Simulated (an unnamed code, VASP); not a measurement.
**One calculation of Ca3Zr2N, two programs**

```
Ca Zr N
1.0
     3.09070    0.00000    0.00000
     0.00000    3.09070    0.00000
     0.00000    0.00000   14.57460
Ca Zr N
3 2 1
Direct
  0.00000 0.00000 0.90983
  0.00000 0.00000 0.09017
  0.00000 0.00000 0.50000
  0.50000 0.50000 0.31141
  0.50000 0.50000 0.68859
  0.50000 0.50000 0.00000
```

Change from the starting cell: species swapped into the Li3Tl2Cd type (P4/mmm, No. 123).

Alike in both runs: functional PBE; k mesh 6 × 6 × 2; occupations gaussian, width 0.1 eV; no spin polarisation.

The unnamed code relaxed the structure, and its values are those at the end. VASP's run is a single point on that final structure, the one shown.

```csv
,VASP,unnamed code
version,VASP 6.6.1,unnamed code
potentials or method,"VASP PAW PBE potentials, release 64 (Ca_sv, Zr_sv, N)","scalar-relativistic, plane waves, PAW"
plane-wave cutoff (eV),520,420
valence electrons in the cell,59,59
```

|  | VASP | unnamed code | unnamed code less VASP |
| --- | --- | --- | --- |
| gap on the k mesh at the Fermi level (eV) | none | none | - |
| pressure (GPa) | 0.3 | 0.1 | -0.15 |
| rms of the force components (eV/Å) | 0.025 | 0.009 | -0.0153 |

A gap of «none» marks a metal or a gap that the smearing closes.

Run times:

- unnamed code: 38 s of wall time on 1 thread of an AMD EPYC 9R45 (Zen 5), started by `dft run input.yaml --threads 1 --pin off --max-ram 2560MiB --backend cpu --events-out ev --progress --plain --runs-dir out`.

Each run was timed once on a host shared with other jobs, which can slow it. The unnamed code's time covers its whole relaxation, of 16 steps. The unnamed code was a development build.
